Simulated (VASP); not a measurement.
# MgO: single point with LDA

MgO, a slab with vacuum:

```
CELL_PARAMETERS angstrom
3.29100 0.00000 0.00000
-1.64550 2.85009 0.00000
0.00000 0.00000 28.00000
ATOMIC_POSITIONS crystal
Mg 0.33333 0.66667 0.51786
O 0.66667 0.33333 0.48214
```

```
Program                : VASP 6.6.1
Task                   : single point
Functional             : LDA
Potentials or basis    : VASP PAW LDA potentials, release 64 (Mg, O)
Cutoff                 : 520 eV
k mesh                 : 9 × 9 × 1
Occupations            : gaussian, width 0.02 eV
Spin                   : no spin polarisation
Dipole correction      : yes
Further INCAR settings : ALGO = Normal; EDIFF = 1e-06; NBANDS = 11; NELMDL = -8
```

```json
{
 "Largest force": "4.856 eV/Å",
 "Band gap on the k mesh": "0.11 eV"
}
```

Forces in eV/Å, atoms in the order of the input:
```
Mg   0.000  0.000 -4.856
O    0.000  0.000  4.856
```

Levels at points of the mesh, in eV from the valence-band top:
```tsv
k point	band 2	band 3	band 4	band 5	band 6	band 7
(0.00, 0.00, 0.00)	-2.85	0.00	0.00	0.11	2.60	3.20
```

Run time: 43 s on 1 thread of Intel(R) Xeon(R) Platinum 8259CL CPU @ 2.50GHz (Skylake/Cascade Lake) (shared host), peak memory 0.27 GiB.

Caveat: semilocal functionals underestimate gaps, and a narrow one can read as zero.
